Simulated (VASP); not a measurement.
# Ti (Fm-3m) in VASP: settings compared, part 2 of 3

VASP 6.6.1. Earlier steps stand in the parts before.

## (3) Electric field gradients, PBEsol

INCAR

```
SYSTEM = Ti
PREC = Accurate ; ENCUT = 400
EDIFF = 1E-8 ; ISMEAR = -1
SIGMA = 0.05 ; LREAL = .FALSE.
LASPH = .TRUE. ; NELM = 120
ALGO = Normal ; ISIF = 2
LWAVE = .FALSE. ; LCHARG = .FALSE.
GGA = PS ; LEFG = .TRUE.
NBANDS = 12 ; GGA_COMPAT = .FALSE.
```

KPOINTS

```
Automatic mesh
0
G
  14 14 14
  0 0 0
```

POSCAR

```
Ti
1.0
    0.0000000000      2.0564785073      2.0564785073
    2.0564785073      0.0000000000      2.0564785073
    2.0564785073      2.0564785073      0.0000000000
Ti
1
Direct
    0.0000000000      0.0000000000      0.0000000000
```

Potentials or basis: VASP PAW PBE potentials, release 64 (Ti_sv).

On the command line:

```bash
$ cat potpaw_PBE.64/Ti_sv/POTCAR > POTCAR
$ mpirun -np 1 vasp_std > vasp.out
```

OUTCAR:

```text
SYSTEM = Ti
   PREC = Accurate
   ENCUT = 400
   EDIFF = 1E-8
   ISMEAR = -1
   LREAL = .FALSE.
   LASPH = .TRUE.
   NELM = 120
   ISIF = 2
   GGA = PS

 ion  position               nearest neighbor table
   1  0.000  0.000  0.000-

  LATTYP: Found a face centered cubic cell.
 ALAT       =     4.1129570146

  Lattice vectors:

 A1 = (   0.0000000000,   2.0564785073,   2.0564785073)
 A2 = (   2.0564785073,   0.0000000000,   2.0564785073)
 A3 = (   2.0564785073,   2.0564785073,   0.0000000000)

Analysis of symmetry for initial positions (statically):
=====================================================================
 Subroutine PRICEL returns:
 Original cell was already a primitive cell.

 Routine SETGRP: Setting up the symmetry group for a
 face centered cubic supercell.

 Subroutine GETGRP returns: Found 48 space group operations
[... 9 lines left out ...]

 Routine SETGRP: Setting up the symmetry group for a
 face centered cubic supercell.

 Subroutine GETGRP returns: Found 48 space group operations
[... 11 lines left out ...]
                                     Primitive cell

  volume of cell :      17.3941

  direct lattice vectors                    reciprocal lattice vectors
     0.000000000  2.056478507  2.056478507    -0.243134075  0.243134075  0.243134075
     2.056478507  0.000000000  2.056478507     0.243134075 -0.243134075  0.243134075
     2.056478507  2.056478507  0.000000000     0.243134075  0.243134075 -0.243134075

  length of vectors
     2.908299796  2.908299796  2.908299796     0.421120571  0.421120571  0.421120571

  position of ions in fractional coordinates (direct lattice)
     0.000000000  0.000000000  0.000000000

  ion indices of the primitive-cell ions
   primitive index   ion index
                 1           1

----------------------------------------------------------------------------------------

 KPOINTS: Automatic mesh

Automatic generation of k-mesh.
 Grid dimensions read from file:
 generate k-points for:   14   14   14

 Generating k-lattice:

  Cartesian coordinates                     Fractional coordinates (reciprocal lattice)
    -0.017366720  0.017366720  0.017366720     0.071428571  0.000000000  0.000000000
     0.017366720 -0.017366720  0.017366720     0.000000000  0.071428571  0.000000000
     0.017366720  0.017366720 -0.017366720     0.000000000  0.000000000  0.071428571

  Length of vectors
     0.030080041  0.030080041  0.030080041

  Shift w.r.t. Gamma in fractional coordinates (k-lattice)
     0.000000000  0.000000000  0.000000000

 Subroutine IBZKPT returns following result:
 ===========================================

 Found    104 irreducible k-points:

 Following reciprocal coordinates:
            Coordinates               Weight
  0.000000  0.000000  0.000000      1.000000
  0.071429  0.000000  0.000000      8.000000
  0.142857  0.000000  0.000000      8.000000
  0.214286  0.000000  0.000000      8.000000
  0.285714  0.000000  0.000000      8.000000
  0.357143  0.000000  0.000000      8.000000
[... 41 lines left out ...]
   IBRION =     -1    ionic relax: 0-MD 1-quasi-New 2-CG
   NFREE  =      0    steps in history (QN), initial steepest desc. (CG)
   ISIF   =      2    stress and relaxation
   ISYM   =      2    0-nonsym 1-usesym 2-fastsym
   POTIM  = 0.5000    time-step for ionic-motion
   TEBEG  =    0.0;   TEEND  =   0.0 temperature during run
   PSTRESS=    0.0 pullay stress
   NELECT =      12.0000    total number of electrons
   NUPDOWN=      -1.0000    fix difference up-down
   EMIN   =  10.00;   EMAX   =-10.00  energy-range for DOS
   EFERMI =   0.00;   METHOD = LEGACY
   ISMEAR =    -1;   SIGMA  =   0.05  broadening in eV -4-tet -1-fermi 0-gaus
   EFERMI_NEDOS =   21; number of points for ismear=-14 and -15
   IALGO  =     38    algorithm
   IMIX   =      4    mixing-type and parameters
     AMIX     =   0.40;   BMIX     =  1.00
     AMIX_MAG =   1.60;   BMIX_MAG =  1.00
  volume/ion in A,a.u.               =      17.39       117.38
  Fermi-wavevector in a.u.,A,eV,Ry     =   1.446553  2.733589 28.470410  2.092516
  Thomas-Fermi vector in A             =   2.564609
   LORBIT       =      0    0 simple, 1 ext, 2 COOP (PROOUT), +10 PAW based schemes
   GGA     = PS    functional components
   LHFCALC =     F    Hartree Fock is set to
   AEXX    =    0.0000 exact exchange contribution
   IVDW    =     0    specifies the selected vdW correction
   LEPSILON=     F    determine dielectric tensor
   LRPA    =     F    only Hartree local field effects (RPA)
 non-spin polarized calculation
  energy-cutoff  :      400.00
  volume of cell :       17.39
 maximum number of plane-waves:       332
   NGX =  9   NGY =  9   NGZ =  9

 number of electron      12.0000001 magnetization

 Free energy of the ion-electron system (eV)
  ---------------------------------------------------
  ext. energy  EPLUGINS =         0.00000000
  ---------------------------------------------------
  free energy    TOTEN  =        -8.27187460 eV

  energy without entropy =       -8.25646060  energy(sigma->0) =       -8.26416760

 E-fermi :   8.0804     XC(G=0): -11.6299

 val. band max:        8.0787216675   @ k =  -0.2857   0.4286   0.1429
 cond. band min:       8.0809904854   @ k =   0.2857   0.0000   0.0000
 fundamental gap:      0.0022688179
 Fermi energy:         8.0804485942

 k-point     1 :       0.0000    0.0000    0.0000
  band No.  band energies     occupation
      1     -48.3938      2.00000
      2     -24.3567      2.00000
      3     -24.3567      2.00000
      4     -24.3567      2.00000
      5       2.0116      2.00000
      6       8.9561      0.00000
      7       8.9561      0.00000
      8       8.9561      0.00000
      9      10.5756      0.00000
     10      10.5756      0.00000
     11      23.3410      0.00000
     12      27.7651      0.00000
[... 331 lines left out ...]
 k-point    24 :       0.2857    0.1429    0.0000
  band No.  band energies     occupation
      1     -48.3194      2.00000
      2     -24.6948      2.00000
      3     -24.4460      2.00000
      4     -24.4393      2.00000
      5       4.1290      2.00000
      6       7.8230      1.98846
      7       9.0940      0.00000
      8       9.5926      0.00000
      9      10.3434      0.00000
     10      11.0769      0.00000
     11      21.6281      0.00000
     12      24.1478      0.00000

 [... further k-points ...]
[... 5 lines left out ...]
  --------------------------------------------------------------------------------------
  -------------------------------------------------------------------------------------
  Total       -0.5774974     -0.5774974     -0.5774974      0.0000000      0.0000000      0.0000000
  in kB      -53.1934416    -53.1934416    -53.1934416      0.0000000      0.0000000      0.0000000
  external PRESSURE =     -53.1934416 kB  Pullay stress =       0.0000000 kB

 VOLUME and BASIS-vectors are now :
 -----------------------------------------------------------------------------
  energy-cutoff  :      400.00
  volume of cell :       17.39
      direct lattice vectors                 reciprocal lattice vectors
     0.000000000  2.056478507  2.056478507    -0.243134075  0.243134075  0.243134075
     2.056478507  0.000000000  2.056478507     0.243134075 -0.243134075  0.243134075
     2.056478507  2.056478507  0.000000000     0.243134075  0.243134075 -0.243134075

 POSITION                                       TOTAL-FORCE (eV/Angst)
 -----------------------------------------------------------------------------------
      0.00000      0.00000      0.00000         0.000000      0.000000      0.000000
 -----------------------------------------------------------------------------------
    total drift:                                0.000000      0.000000      0.000000

  FREE ENERGIE OF THE ION-ELECTRON SYSTEM (eV)
  ---------------------------------------------------
  free  energy   TOTEN  =        -8.2718745994 eV

  energy  without entropy=       -8.2564606033  energy(sigma->0) =       -8.26416760

 Electric field gradients (V/A^2)
---------------------------------------------------------------------
 ion       V_xx      V_yy      V_zz      V_xy      V_xz      V_yz
---------------------------------------------------------------------
   1      -0.000     0.000     0.000     0.000     0.000     0.000
---------------------------------------------------------------------

 Electric field gradients after diagonalization (V/A^2)
 (convention: |V_zz| > |V_xx| > |V_yy|)
----------------------------------------------------------------------
 ion       V_xx      V_yy      V_zz     asymmetry (V_yy - V_xx)/ V_zz
----------------------------------------------------------------------
   1      -0.000    -0.000     0.000       0.000
----------------------------------------------------------------------

           NMR quadrupolar parameters

 Cq : quadrupolar parameter    Cq=e*Q*V_zz/h
 eta: asymmetry parameters     (V_yy - V_xx)/ V_zz
 Q  : nuclear electric quadrupole moment in mb (millibarn)
----------------------------------------------------------------------
 ion       Cq(MHz)       eta       Q (mb)
----------------------------------------------------------------------
   1       0.000       0.000       1.000
----------------------------------------------------------------------
```

Wall time 13 s (1 thread of Intel Xeon 6975P-C, shared host); peak memory 0.13 GiB.

Results:

| Item | Value |
| --- | --- |
| Free energy | -8.2719 eV |
| Pressure | -5.3 GPa |
| Band gap on the k mesh | zero (band 6 reaches 8.96 eV, above the bottom of band 7 at 7.68 eV) |

Levels at points of the mesh, in eV from the Fermi level:
```
           k point  band 4  band 5  band 6  band 7  band 8  band 9
(0.00, 0.00, 0.00)  -32.44   -6.07    0.88    0.88    0.88    2.50
(0.50, 0.00, 0.00)  -32.52   -2.58    0.64    0.75    0.75    3.58
(0.50, 0.50, 0.00)  -32.67   -2.57   -1.71    2.83    3.56    3.87
```

Caveat: without QUAD_EFG the Cq values of the log hold for a quadrupole moment of 1 mb, not for the nuclei; the PAW data sets were made with another functional, which shifts forces and pressure a little.

## (4) Electric field gradients, r2SCAN

POSCAR is that of step 3.

INCAR.step1

```
SYSTEM = Ti
  PREC = Accurate
  ENCUT = 440
  ISMEAR = -1
  SIGMA = 0.05
  LREAL = .False.
  LASPH = .True.
  NELM = 120
  NBANDS = 12
  GGA = PE
  ALGO = Normal
  EDIFF = 1E-5
  LWAVE = .True.
  LCHARG = .False.
  GGA_COMPAT = .False.
```

INCAR.step2

```
SYSTEM = Ti
  PREC = Accurate
  ENCUT = 440
  EDIFF = 1E-8
  ISMEAR = -1
  SIGMA = 0.05
  LREAL = .False.
  LASPH = .True.
  NELM = 120
  ALGO = Normal
  ISIF = 2
  LWAVE = .False.
  LCHARG = .False.
  METAGGA = R2SCAN
  LMIXTAU = .True.
  LEFG = .True.
  NBANDS = 12
  ISTART = 1
  GGA_COMPAT = .False.
```

KPOINTS

```
regular mesh
0
Gamma
  14 14 14
  0 0 0
```

Potentials or basis: VASP PAW PBE potentials, release 64 (Ti_sv).

On the command line:

```bash
$ cat potpaw_PBE.64/Ti_sv/POTCAR > POTCAR
$ cp INCAR.step1 INCAR
$ mpirun -np 1 vasp_std > vasp.out
$ cp INCAR.step2 INCAR
$ mpirun -np 1 vasp_std > vasp.out
```

OUTCAR:

```text
SYSTEM = Ti
   PREC = Accurate
   ENCUT = 440
   EDIFF = 1E-8
   ISMEAR = -1
   LREAL = .False.
   LASPH = .True.
   NELM = 120
   ISIF = 2
   METAGGA = R2SCAN
   ISTART = 1

 ion  position               nearest neighbor table
   1  0.000  0.000  0.000-

  LATTYP: Found a face centered cubic cell.
 ALAT       =     4.1129570146

  Lattice vectors:

 A1 = (   0.0000000000,   2.0564785073,   2.0564785073)
 A2 = (   2.0564785073,   0.0000000000,   2.0564785073)
 A3 = (   2.0564785073,   2.0564785073,   0.0000000000)

[... 563 lines left out ...]
    total drift:                                0.000000     -0.000000      0.000000

  FREE ENERGIE OF THE ION-ELECTRON SYSTEM (eV)
  ---------------------------------------------------
  free  energy   TOTEN  =       -12.8809970856 eV

  energy  without entropy=      -12.8678812349  energy(sigma->0) =      -12.87443916

 Electric field gradients (V/A^2)
---------------------------------------------------------------------
 ion       V_xx      V_yy      V_zz      V_xy      V_xz      V_yz
---------------------------------------------------------------------
   1       0.000    -0.000    -0.000     0.000     0.000     0.000
---------------------------------------------------------------------

 Electric field gradients after diagonalization (V/A^2)
 (convention: |V_zz| > |V_xx| > |V_yy|)
----------------------------------------------------------------------
 ion       V_xx      V_yy      V_zz     asymmetry (V_yy - V_xx)/ V_zz
----------------------------------------------------------------------
   1      -0.000    -0.000     0.000       0.000
----------------------------------------------------------------------

           NMR quadrupolar parameters

 Cq : quadrupolar parameter    Cq=e*Q*V_zz/h
 eta: asymmetry parameters     (V_yy - V_xx)/ V_zz
 Q  : nuclear electric quadrupole moment in mb (millibarn)
----------------------------------------------------------------------
 ion       Cq(MHz)       eta       Q (mb)
----------------------------------------------------------------------
   1       0.000       0.000       1.000
----------------------------------------------------------------------
```

OSZICAR.step1:

```text
N       E                     dE             d eps       ncg     rms          rms(c)
DAV:   1     0.803140402240E+02    0.80314E+02   -0.59501E+03  2508   0.108E+03
DAV:   2    -0.480876883107E+01   -0.85123E+02   -0.82862E+02  2552   0.281E+02
DAV:   3    -0.871648636194E+01   -0.39077E+01   -0.38611E+01  3404   0.621E+01
DAV:   4    -0.880307566605E+01   -0.86589E-01   -0.86516E-01  2824   0.808E+00
DAV:   5    -0.880556174218E+01   -0.24861E-02   -0.24860E-02  2972   0.112E+00    0.831E+00
DAV:   6    -0.778812966152E+01    0.10174E+01   -0.20796E+00  2708   0.215E+01    0.217E+00
DAV:   7    -0.777247236208E+01    0.15657E-01   -0.10275E-01  3060   0.371E+00    0.127E+00
DAV:   8    -0.778073043391E+01   -0.82581E-02   -0.36308E-02  2612   0.247E+00    0.174E-01
DAV:   9    -0.778091901565E+01   -0.18858E-03   -0.40557E-03  3160   0.736E-01    0.794E-02
DAV:  10    -0.778094855763E+01   -0.29542E-04   -0.20634E-04  2660   0.171E-01    0.227E-02
DAV:  11    -0.778092958237E+01    0.18975E-04   -0.19834E-05  2900   0.557E-02    0.888E-03
DAV:  12    -0.778092860254E+01    0.97982E-06   -0.12432E-06  1436   0.154E-02
   1 F= -.77809286E+01 E0= -.77732425E+01  d E =-.153723E-01
```

Wall time 50 s (1 thread of Intel Xeon 6975P-C, shared host); peak memory 0.14 GiB.

Results:

* Free energy: -12.8810 eV
* Pressure: -0.1 GPa
* Band gap on the k mesh: zero (band 6 reaches 9.21 eV, above the bottom of band 7 at 7.86 eV)

Levels at points of the mesh, in eV from the Fermi level:
| k point | band 3 | band 4 | band 5 | band 6 | band 7 | band 8 | band 9 | band 10 |
| --- | --- | --- | --- | --- | --- | --- | --- | --- |
| (0.00, 0.00, 0.00) | -33.86 | -33.86 | -6.46 | 0.99 | 0.99 | 0.99 | 2.80 | 2.80 |
| (0.50, 0.00, 0.00) | -33.95 | -33.95 | -2.70 | 0.44 | 0.93 | 0.93 | 3.82 | 3.82 |
| (0.50, 0.50, 0.00) | -34.10 | -34.10 | -2.64 | -1.77 | 2.80 | 3.88 | 4.05 | 4.05 |

Caveat: without QUAD_EFG the Cq values of the log hold for a quadrupole moment of 1 mb, not for the nuclei; the PAW data sets were made with another functional, which shifts forces and pressure a little.

(Continued in part 3 of 3.)
